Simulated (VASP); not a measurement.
The system is SiSbSe.

```
Si Sb Se
1.0
     4.67501    0.00000    0.00000
    -2.33750    4.04868    0.00000
     0.00000    0.00000    7.55083
Si Sb Se
2 2 2
Cartesian
  0.0000 2.6991 2.2426
  0.0000 2.6991 5.3082
  2.3375 1.3496 1.6295
  2.3375 1.3496 5.9214
  0.0000 0.0000 3.7754
  0.0000 0.0000 0.0000
```

The cell was generated, and may not be a known phase.

| Quantity | Value |
| --- | --- |
| Program | VASP 6.6.1 |
| Task | relaxation of cell and atoms |
| Functional | PBE |
| Potentials or basis | VASP PAW PBE potentials, release 64 (Si, Sb, Se) |
| Cutoff | 500 eV |
| k mesh | 4 × 4 × 2 |
| Occupations | gaussian, width 0.2 eV |
| Spin | no spin polarisation |

At the start: pressure -2.7 GPa; volume 23.82 Å³/atom.

Problem. Where does the relaxation end?

Solution. Over 11 steps the energy falls by 121.7 meV/atom and the volume is 22.77 Å³/atom (-4.4 %); space group P-6m2 (No. 187, to 0.1 Å) before and after.

Step by step:
```csv
step,energy change (eV),largest force (eV/Å),pressure (GPa),volume (Å³)
1,0.0000,0.9337,-2.69,142.92
2,-0.1484,1.1319,0.82,134.81
3,-0.1559,1.1873,2.03,132.56
4,-0.2868,1.2217,2.29,131.56
5,-0.5956,0.4401,3.83,128.58
6,-0.6942,0.1315,-0.65,137.47
7,-0.6982,0.0563,0.00,135.91
8,-0.7162,0.0898,-0.21,136.70
9,-0.7243,0.2430,-0.40,137.71
10,-0.7301,0.0969,0.26,136.74
11,-0.7302,0.0776,0.34,136.62
```

Final structure:
```xyz
6
Lattice="4.5087 0.0000 0.0000 -2.2544 3.9047 0.0000 0.0000 0.0000 7.7606" Properties=species:S:1:pos:R:3 pbc="T T T"
Si    0.0000    2.6031    2.6857
Si    0.0000    2.6031    5.0749
Sb    2.2544    1.3016    1.6926
Sb    2.2544    1.3016    6.0680
Se    0.0000    0.0000    3.8803
Se    0.0000    0.0000    0.0000
```

Caveat: the k points lie up to 0.40 Å⁻¹ apart in the final cell, too coarse for converged energies and pressures of a metal; the relaxation stopped at a loose force limit of 0.08 eV/Å, so its end isn't a converged minimum.

The PBE cell relaxation behind this (6 atoms in its input) needed 3.6 min (wall time) on one MPI rank of Intel Xeon (Emerald Rapids). Command: `mpirun -np 1 vasp_std > vasp.out`. The host was shared with other jobs.
